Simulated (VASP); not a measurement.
Input of a VASP 6.6.1 run:

The input INCAR:

```
SYSTEM = Ga
PREC = Accurate ; ENCUT = 500
EDIFF = 1E-6 ; ISMEAR = -1
SIGMA = 0.1 ; LREAL = .FALSE.
LASPH = .TRUE. ; NELM = 120
ALGO = Normal ; ISIF = 2
LWAVE = .FALSE. ; LCHARG = .FALSE.
GGA = B5 ; ALDAX = 1.0
AGGAX = 1.0 ; AGGAC = 1.0
ALDAC = 0.0 ; NBANDS = 20
GGA_COMPAT = .FALSE.
```

KPOINTS

```
regular mesh
0
G
  13 13 10
  0 0 0
```

POSCAR

```
Ga
1.0
    1.4074308570     -4.0681412795      0.0221592115
    1.4074308570      4.0681412795      0.0221592115
   -0.0661707383      0.0000000000      3.5175116177
Ga
2
Direct
    0.8674099441      0.1325900559      0.2500000000
    0.1325900559      0.8674099441      0.7500000000
```

Potentials or basis: VASP PAW PBE potentials, release 64 (Ga_d).

Launch:

```sh
$ cat potpaw_PBE.64/Ga_d/POTCAR > POTCAR
$ mpirun -np 1 vasp_std > vasp.out
```

Problem. Predict the largest force.

Solution. 0.042 eV/Å.

Problem. Predict the band gap on the k mesh.

Solution. Zero (bands 13 and 14 overlap by 7.26 eV).

Forces on the atoms (eV/Å):
```
Ga   0.000  0.042  0.000
Ga   0.000 -0.042  0.000
```

Caveat: the PAW data sets were made with another functional, which shifts forces and pressure a little.

Run time: the BLYP single point behind this (2 atoms in its input) took 5.6 min on one MPI rank of virtual AMD Turin. The host was shared with other jobs, which can slow a run.
